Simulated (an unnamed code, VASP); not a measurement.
**One calculation of CaGe4N, two programs**

```xyz
6
Lattice="5.0767 0.0000 0.0000 0.0000 5.0767 0.0000 0.0000 0.0000 5.0767" Properties=species:S:1:pos:R:3 pbc="T T T"
Ca    2.5383    2.5383    2.5383
Ge    0.9947    0.9947    0.9947
Ge    4.0820    4.0820    0.9947
Ge    4.0820    0.9947    4.0820
Ge    0.9947    4.0820    4.0820
N     0.0000    0.0000    0.0000
```

Alike in both runs: task relaxation of cell and atoms; functional PBE; k mesh 4 × 4 × 4; occupations gaussian, width 0.1 eV; no spin polarisation.

```csv
,VASP,unnamed code
version,VASP 6.6.1,unnamed code
potentials or method,"VASP PAW PBE potentials, release 64 (Ca_sv, Ge_d, N), cutoff 600 eV","scalar-relativistic, plane waves, PAW"
valence electrons in the cell,71,71
```

VASP gave:

- gap on the k mesh at the Fermi level, each at its own relaxed structure (eV): none
- relaxed volume (Å³/atom): 25.13
- relaxed cell length with the largest relative difference (Å): 5.323

Task: Which values does the unnamed code return?

Result: gap on the k mesh at the Fermi level, each at its own relaxed structure (eV): none; relaxed volume (Å³/atom): 25.00; relaxed cell length with the largest relative difference (Å): 5.314.

A gap of «none» marks a metal or a gap that the smearing closes.

Noted on VASP's run: the volume moved by over 15 %.

Cost of the runs:

- unnamed code: 47 s of wall time on 1 thread of an Intel Xeon at 2.5 GHz (Skylake/Cascade Lake), started by `dft run input.yaml --threads 1 --pin off --max-ram 2560MiB --backend cpu --events-out ev --progress --plain --runs-dir out`.

Each run was timed once on a shared host, so it is rough. The unnamed code's time covers its whole relaxation, of 5 steps. The unnamed code was a development build.
